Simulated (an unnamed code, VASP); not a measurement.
Two plane-wave programs on BaZrO3

Contents of POSCAR:

```
BaZrO3
1.0
    4.2123871500      0.0000000000      0.0000000000
    0.0000000000      4.2123871500      0.0000000000
    0.0000000000      0.0000000000      4.2123871500
Ba Zr O
1 1 3
Direct
    0.0000000000      0.0000000000      0.0000000000
    0.5000000000      0.5000000000      0.5000000000
    0.5000000000      0.0000000000      0.5000000000
    0.5000000000      0.5000000000      0.0000000000
    0.0000000000      0.5000000000      0.5000000000
```

The input INCAR.step1:

```
PREC = Accurate ; ENCUT = 660
ISMEAR = 0 ; SIGMA = 0.02
LREAL = F ; LASPH = T
NELM = 120 ; GGA = PE
ALGO = Normal ; EDIFF = 1E-5
LWAVE = T ; LCHARG = F
GGA_COMPAT = F ; IBRION = 2
ISIF = 3 ; EDIFFG = -0.005
NELMIN = 4 ; NSW = 100
```

INCAR.step2

```
PREC = Accurate ; ENCUT = 660
EDIFF = 1E-7 ; ISMEAR = 0
SIGMA = 0.02 ; LREAL = F
LASPH = T ; NELM = 120
ALGO = Normal ; ISIF = 3
LWAVE = F ; LCHARG = F
METAGGA = R2SCAN ; LMIXTAU = T
IBRION = 2 ; NSW = 100
EDIFFG = -0.002 ; ISTART = 1
GGA_COMPAT = F ; NELMIN = 4
```

KPOINTS

```
Automatic mesh
0
Gamma
  8 8 8
```

Input for the unnamed code:

```yaml
crystal:
  lattice:
    - [4.21238715, 0.0, 0.0]
    - [0.0, 4.21238715, 0.0]
    - [0.0, 0.0, 4.21238715]
  atoms:
    - { symbol: Ba, position: [0.0, 0.0, 0.0] }
    - { symbol: Zr, position: [0.5, 0.5, 0.5] }
    - { symbol: O, position: [0.5, 0.0, 0.5] }
    - { symbol: O, position: [0.5, 0.5, 0.0] }
    - { symbol: O, position: [0.0, 0.5, 0.5] }
basis:
  ecutwfc: 600.0
kpoints:
  mp_grid: { grid: [8, 8, 8] }
hamiltonian:
  xc: r2scan
  pseudopotentials: { kind: paw, paw: { folder: soft_1 } }
scf:
  occupations: { method: gaussian, width: 0.02 }
output:
  forces: true
  stress: true
  eigenvalues: true
relax:
  adjacent_minimum: "off"
  f_tol: 0.002
  max_steps: 80
  cell: { stress_tol: 0.02 }
```

Alike in both runs: task relaxation of cell and atoms; functional r2SCAN; k mesh 8 × 8 × 8; occupations gaussian, width 0.02 eV; no spin polarisation.

|  | VASP | unnamed code |
| --- | --- | --- |
| version | VASP 6.6.1 | unnamed code |
| potentials or method | VASP PAW PBE potentials, release 64 (Ba_sv, Zr_sv, O) | scalar-relativistic, plane waves, PAW |
| plane-wave cutoff (eV) | 660 | 600 |
| valence electrons in the cell | 40 | 40 |

```tsv
	VASP	unnamed code	unnamed code less VASP
gap on the k mesh at the Fermi level, each at its own relaxed structure (eV)	3.67	3.74	+0.067
relaxed volume (Å³/atom)	14.95	14.87	-0.078
relaxed length of the cell vector where the two differ most in proportion (Å)	4.212	4.205	-0.0073
```

VASP's potentials were made for PBE, not for r2SCAN.

Spin-orbit coupling is off throughout.

Cost of the runs:

- unnamed code: 16 s of wall time on 4 threads of an Intel Xeon Platinum 8259CL (Skylake/Cascade Lake), started by `dft run input.yaml --threads 4 --pin off --max-ram 10240MiB --backend cpu --events-out ev --progress --plain --runs-dir out`.

Each time is that of a single run on a shared host, so it is rough. The unnamed code's time covers its whole relaxation, of 4 steps. The unnamed code was a development build. These times show the scale of the cost.
